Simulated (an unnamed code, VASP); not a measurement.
Be2Se in VASP and in the unnamed code

Contents of INCAR:

```
SYSTEM = Be2Se
PREC = Accurate
ENCUT = 600
EDIFF = 1E-6
ISMEAR = 0
SIGMA = 0.1
LREAL = .False.
LASPH = .True.
NELM = 100
ALGO = Normal
ISIF = 3
LWAVE = .False.
LCHARG = .False.
GGA = PE
IBRION = 2
NSW = 90
EDIFFG = -0.04
```

The input KPOINTS:

```
regular mesh
0
Gamma
  6 6 6
  0 0 0
```

POSCAR

```
Be2Se
1.0
    4.7343405200      0.0000000000      0.0000000000
   -2.3671702600      4.1000591600      0.0000000000
    0.0000000000      0.0000000000      2.6414447500
Be Se
2 1
Direct
    0.3333333300      0.6666666700      0.5000000000
    0.6666666700      0.3333333300      0.5000000000
    0.0000000000      0.0000000000      0.5000000000
```

Input for the unnamed code:

```yaml
crystal:
  lattice:
    - [4.73434052, 0.0, 0.0]
    - [-2.36717026, 4.10005916, 0.0]
    - [0.0, 0.0, 2.64144475]
  atoms:
    - { symbol: Be, position: [0.33333333, 0.66666667, 0.5] }
    - { symbol: Be, position: [0.66666667, 0.33333333, 0.5] }
    - { symbol: Se, position: [0.0, 0.0, 0.5] }
basis:
  ecutwfc: 420
kpoints:
  mp_grid: { grid: [6, 6, 6] }
hamiltonian:
  xc: pbe
scf:
  occupations: { method: gaussian, width: 0.1 }
  lower_state_search: "off"
output:
  forces: true
  stress: true
  eigenvalues: true
relax:
  adjacent_minimum: "off"
  f_tol: 0.04
  max_steps: 70
  cell: { stress_tol: 0.4 }
```

Alike in both runs: task relaxation of cell and atoms; functional PBE; k mesh 6 × 6 × 6; occupations gaussian, width 0.1 eV; no spin polarisation.

```csv
,VASP,unnamed code
version,VASP 6.6.1,unnamed code
potentials or method,"VASP PAW PBE potentials, release 64 (Be, Se), cutoff 600 eV","scalar-relativistic, plane waves, PAW"
valence electrons in the cell,10,20
```

```csv
,VASP,unnamed code,unnamed code less VASP
"gap on the k mesh at the Fermi level, each at its own relaxed structure (eV)",none,none,-
relaxed volume (Å³/atom),14.09,14.12,+0.022
relaxed cell length with the largest relative difference (Å),2.780,2.784,+0.0038
```

A gap of «none» marks a metal or a gap that the smearing closes. VASP's potentials hold 10 valence electrons a cell and the unnamed code's 20, so a difference there can come from the potentials and not from the codes.

The k mesh is coarse, so the values compare programs but aren't converged. Noted on VASP's run: the volume moved by over 15 %.

How long it took:

|  | VASP | unnamed code |
| --- | --- | --- |
| wall time | not given | 9.2 s |
| run on | 1 core | 1 thread |
| processor | Intel Xeon 8259CL | AMD EPYC 7R43 (Zen 3) |
| launch command | `mpirun -np 1 vasp_std > vasp.out` | `dft run input.yaml --threads 1 --pin off --max-ram 2560MiB --backend cpu --events-out ev --progress --plain --runs-dir out` |

Each run was timed once on a host shared with other jobs, which can slow it. The unnamed code's time covers its whole relaxation, of 9 steps. The unnamed code was a development build.
